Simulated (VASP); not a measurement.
Wanted: the native input for a VASP 6.6.1 run.

| Property | Result |
| --- | --- |
| Task | single point |
| Functional | LDA |
| Potentials or basis | VASP PAW LDA potentials, release 64 (Mo_sv, Si) |
| Cutoff | 500 eV |
| k mesh | 8 × 8 × 8 |
| Occupations | gaussian, width 0.1 eV |
| Spin | no spin polarisation |
| Dipole correction | no |
| Further INCAR settings | ALGO = Normal; EDIFF = 1e-06; NBANDS = 18 |

The structure of Si2Mo lies in POSCAR:

```
Si2Mo
1.0
   -1.5950000000      1.5950000000      3.9050000000
    1.5950000000     -1.5950000000      3.9050000000
    1.5950000000      1.5950000000     -3.9050000000
Mo Si
1 2
Direct
    0.0000000000      0.0000000000      0.0000000000
    0.3350000000      0.3350000000      0.0000000000
    0.6650000000      0.6650000000      0.0000000000
```

The input as run:

INCAR

```
SYSTEM = Si2Mo
ALGO     = Normal         ! electronic algorithm
EDIFF    = 1E-6           ! SCF threshold, eV
ENCUT    = 500            ! plane-wave cutoff, eV
GGA      = CA             ! functional
GGA_COMPAT= .False.      
ISIF     = 2              ! what is computed and relaxed
ISMEAR   = 0              ! smearing method
LASPH    = .True.         ! aspherical terms in the spheres
LCHARG   = .False.        ! write CHGCAR
LREAL    = .False.        ! projectors in reciprocal space
LWAVE    = .False.        ! write WAVECAR
NBANDS   = 18             ! bands
NELM     = 120            ! most SCF steps
PREC     = Accurate       ! precision mode
SIGMA    = 0.1            ! smearing width, eV
```

KPOINTS

```
k-points
0
Gamma
  8 8 8
  0 0 0
```

Potentials or basis: VASP PAW LDA potentials, release 64 (Mo_sv, Si).

Command:

```console
$ cat potpaw_LDA.64/Mo_sv/POTCAR potpaw_LDA.64/Si/POTCAR > POTCAR
$ mpirun -np 1 vasp_std > vasp.out
```

Results of the run:

```yaml
Pressure: -2.6 GPa
Largest_force: 0.081 eV/Å
Band_gap_on_the_k_mesh: zero (bands 11 and 12 overlap by 0.97 eV)
```

Wall time 40 s on 1 thread of Intel(R) Xeon(R) Processor (Emerald Rapids) (shared host), peak memory 0.19 GiB.
